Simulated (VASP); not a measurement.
# NbH: relaxation of cell and atoms with r2SCAN

The system is NbH.

```xyz
2
Lattice="-1.6070 1.6070 1.9843 1.6070 -1.6070 1.9843 1.6070 1.6070 -1.9843" Properties=species:S:1:pos:R:3 pbc="T T T"
Nb    0.0000    0.0000    0.0000
H     0.0000    0.0000    1.9843
```

```
Program                : VASP 6.6.1
Task                   : relaxation of cell and atoms
Functional             : r2SCAN
Potentials or basis    : VASP PAW PBE potentials, release 64 (Nb_sv, H)
Cutoff                 : 550 eV
k mesh                 : 12 × 12 × 12
Occupations            : fermi-dirac, width 0.15 eV
Spin                   : no spin polarisation
Dipole correction      : no
Further INCAR settings : ALGO = Normal; EDIFF = 1e-07; IBRION = 2; EDIFFG = -0.03; NSW = 80; ISIF = 3
```

```yaml
Relaxed_volume: 10.06 Å³/atom
Relaxed_cell: a = 2.998 Å, b = 2.998 Å, c = 2.998 Å, α = 115.59°, β = 115.59°, γ = 97.82°
Space_group_after_relaxing_to_0.1_Å: I4/mmm (No. 139)
Energy_gained_by_relaxing: 2.1 meV/atom
Ionic_steps: 3
Pressure_after_relaxing: 0.0 GPa
Band_gap_on_the_k_mesh: zero (bands 7 and 8 overlap by 4.33 eV)
```

Stress tensor (GPa, compression positive):
```
 0.11  0.00  0.00
 0.00  0.11  0.00
 0.00  0.00 -0.18
```

The path:
```csv
step,energy change (eV),largest force (eV/Å),pressure (GPa),volume (Å³)
1,0.0000,0.0000,-3.54,20.50
2,-0.0015,0.0000,3.02,19.83
3,-0.0042,0.0000,0.01,20.12
```

Final structure:
```cif
data_structure
_symmetry_space_group_name_H-M 'P 1'
_symmetry_Int_Tables_number 1
_cell_length_a 2.9982
_cell_length_b 2.9982
_cell_length_c 2.9982
_cell_angle_alpha 115.594
_cell_angle_beta 115.594
_cell_angle_gamma 97.818
_cell_volume 20.12
loop_
_atom_site_label
_atom_site_type_symbol
_atom_site_fract_x
_atom_site_fract_y
_atom_site_fract_z
_atom_site_occupancy
Nb1 Nb 0.00000 0.00000 0.00000 1
H1 H 0.50000 0.50000 0.00000 1
```

Levels at points of the mesh, in eV from the Fermi level:
```csv
k point,band 3,band 4,band 5,band 6,band 7,band 8,band 9,band 10,band 11
"(0.00, 0.00, 0.00)",-31.78,-31.78,-10.30,-0.83,-0.83,0.77,1.10,2.17,10.41
"(0.50, 0.00, 0.00)",-32.01,-31.83,-5.35,-4.73,-1.68,0.10,3.46,4.47,7.61
"(0.50, 0.50, 0.00)",-32.21,-31.95,-8.66,-3.62,1.23,3.47,3.91,4.98,8.36
"(0.50, 0.50, 0.50)",-32.31,-32.31,-8.67,-3.96,3.82,4.03,4.47,4.47,8.10
```

Wall time 7.1 min on 1 thread of AMD EPYC 9R45 96-Core Processor (Zen 5), on a shared host, peak memory 0.15 GiB.

Caveat: the PAW data sets were made with another functional, which shifts forces and pressure a little.
